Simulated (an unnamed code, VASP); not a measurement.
# Pt in VASP and in the unnamed code

Contents of INCAR:

```
SYSTEM = Pt
ALGO = Fast ; EDIFF = 1E-7
ENCUT = 520 ; GGA = PS
ISIF = 2 ; ISMEAR = 0
LASPH = .TRUE. ; LCHARG = .FALSE.
LREAL = .FALSE. ; LWAVE = .FALSE.
NBANDS = 17 ; NELM = 80
PREC = Accurate ; SIGMA = 0.15
```

File KPOINTS:

```
k-points
0
G
  18 18 10
  0 0 0
```

POSCAR

```
Pt
1.0
    2.8572889123      0.0000000000      0.0000000000
   -1.4286444562      2.3071283252      0.0000000000
    0.0000000000      0.0000000000      4.7921340000
Pt
2
Direct
    0.6666666667      0.3333333333      0.7500000000
    0.3333333333      0.6666666667      0.2500000000
```

Input for the unnamed code:

```yaml
crystal:
  lattice:
    - [2.8572889123, 0.0, 0.0]
    - [-1.4286444562, 2.3071283252, 0.0]
    - [0.0, 0.0, 4.792134]
  atoms:
    - { symbol: Pt, position: [0.6666666667, 0.3333333333, 0.75] }
    - { symbol: Pt, position: [0.3333333333, 0.6666666667, 0.25] }
basis:
  ecutwfc: 420
kpoints:
  mp_grid: { grid: [18, 18, 10] }
hamiltonian:
  xc: pbesol
scf:
  occupations: { method: gaussian, width: 0.15 }
output:
  forces: true
  stress: true
  eigenvalues: true
```

Change from the starting cell: strain +0.0350 x Voigt [1, -1, 0, 0, 0, 0], atoms carried along.

Alike in both runs: task single point; functional PBEsol; k mesh 18 × 18 × 10; occupations gaussian, width 0.15 eV; no spin polarisation.

|  | VASP | unnamed code |
| --- | --- | --- |
| version | VASP 6.6.1 | unnamed code |
| potentials or method | VASP PAW PBE potentials, release 64 (Pt) | scalar-relativistic, plane waves, PAW |
| plane-wave cutoff (eV) | 520 | 420 |
| valence electrons in the cell | 20 | 36 |

|  | VASP | unnamed code | unnamed code less VASP |
| --- | --- | --- | --- |
| gap on the k mesh at the Fermi level (eV) | none | none | - |
| pressure (GPa) | -9.9 | -9.5 | +0.40 |
| traceless stress, the component that is largest in VASP (GPa) | 7.01 | 7.02 | +0.008 |
| rms of the force components (eV/Å) | 0.017 | 0.017 | -0.0003 |

VASP's potentials were made for PBE, not for PBEsol. Atom by atom the forces differ by 0.000 eV/Å (rms over components). A gap of «none» marks a metal or a gap that the smearing closes. The functional is the same, so the differences come from potentials, cutoffs and numerics. VASP's potentials hold 20 valence electrons a cell and the unnamed code's 36, so a difference there can come from the potentials and not from the codes.

Neither program's run includes spin-orbit coupling.

How long it took:

- unnamed code: 29 s of wall time on 1 thread of an Intel Xeon at 2.5 GHz (Skylake/Cascade Lake), started by `dft run input.yaml --threads 1 --pin off --max-ram 2560MiB --backend cpu --events-out ev --progress --plain --runs-dir out`.

Each run was timed once on a shared host, so it is rough. A time includes anything else that the run computed. The unnamed code was a development build. These times show the scale of the cost.
